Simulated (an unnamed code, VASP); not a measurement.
Given: the input of a run of the unnamed code on WS2.

Contents of input.yaml:

```yaml
crystal:
  lattice:
    - [1.57900017, 0.91163617, 6.16332915]
    - [-1.57900017, 0.91163617, 6.16332915]
    - [0.0, -1.82327234, 6.16332915]
  atoms:
    - { symbol: W, position: [-0.012977, 0.010914, 0.008371] }
    - { symbol: S, position: [0.755, 0.75076, 0.741822] }
    - { symbol: S, position: [0.578203, 0.570675, 0.601519] }
kpoints:
  mp_grid: { grid: [10, 10, 10] }
scf:
  occupations: { method: fermi_dirac, width: 0.05 }
hamiltonian:
  xc: pbe
  pseudopotentials: { kind: all_electron, lapw: { basis_error: 0.001 } }
output:
  forces: true
  stress: true
  eigenvalues: true
  populations: true
```

Potentials or basis: all-electron LAPW, scalar-relativistic.

Run with:

```console
$ dft run input.yaml --threads 2 --pin off --max-ram 6144MiB --backend cpu --events-out ev --progress --plain --runs-dir out
```

**Question.** Set up the same calculation for VASP 6.6.1. Potentials there: VASP PAW PBE potentials, release 64 (W_sv, S).

**Answer.** As run (the cutoff follows the program's own potentials):

INCAR

```
SYSTEM = WS2
  PREC = Accurate
  ENCUT = 520
  EDIFF = 1E-7
  ISMEAR = -1
  SIGMA = 0.05
  LREAL = .False.
  LASPH = .True.
  NELM = 80
  ALGO = Normal
  ISIF = 2
  LWAVE = .False.
  LCHARG = .False.
  GGA = PE
  NBANDS = 20
```

KPOINTS

```
Automatic mesh
0
Gamma
  10 10 10
  0 0 0
```

File POSCAR:

```
WS2
1.0
    1.5790001700      0.9116361700      6.1633291500
   -1.5790001700      0.9116361700      6.1633291500
    0.0000000000     -1.8232723400      6.1633291500
W S
1 2
Direct
   -0.0129770000      0.0109140000      0.0083710000
    0.7550000000      0.7507600000      0.7418220000
    0.5782030000      0.5706750000      0.6015190000
```

Potentials or basis: VASP PAW PBE potentials, release 64 (W_sv, S).

Command:

```bash
$ cat potpaw_PBE.64/W_sv/POTCAR potpaw_PBE.64/S/POTCAR > POTCAR
$ mpirun -np 1 vasp_std > vasp.out
```

Both were run:

|  | VASP | unnamed code | unnamed code less VASP |
| --- | --- | --- | --- |
| gap on the k mesh at the Fermi level (eV) | 1.04 | 1.03 | -0.012 |
| least direct gap on the mesh (eV) | 1.90 | 1.89 | -0.009 |
| pressure (GPa) | 8.7 | 8.7 | +0.09 |
| traceless stress, the component that is largest in VASP (GPa) | -3.55 | -3.55 | +0.001 |
| rms of the force components (eV/Å) | 0.943 | 0.943 | -0.0002 |

Atom by atom the forces differ by 0.001 eV/Å (rms over components). The unnamed code ran all-electron here, and VASP with PAW potentials.

Spin-orbit coupling is off throughout.

Run times:

|  | unnamed code | VASP |
| --- | --- | --- |
| wall time | 5.8 min | not given |
| run on | 2 threads | 1 core |
| processor | Arm Neoverse V1 | AMD EPYC 7R13 (Zen 3) |
| launch command | `dft run input.yaml --threads 2 --pin off --max-ram 6144MiB --backend cpu --events-out ev --progress --plain --runs-dir out` | `mpirun -np 1 vasp_std > vasp.out` |

Each time is that of a single run on a host shared with other jobs, which can slow it. A run may also have computed things that aren't shown. The unnamed code was a development build.
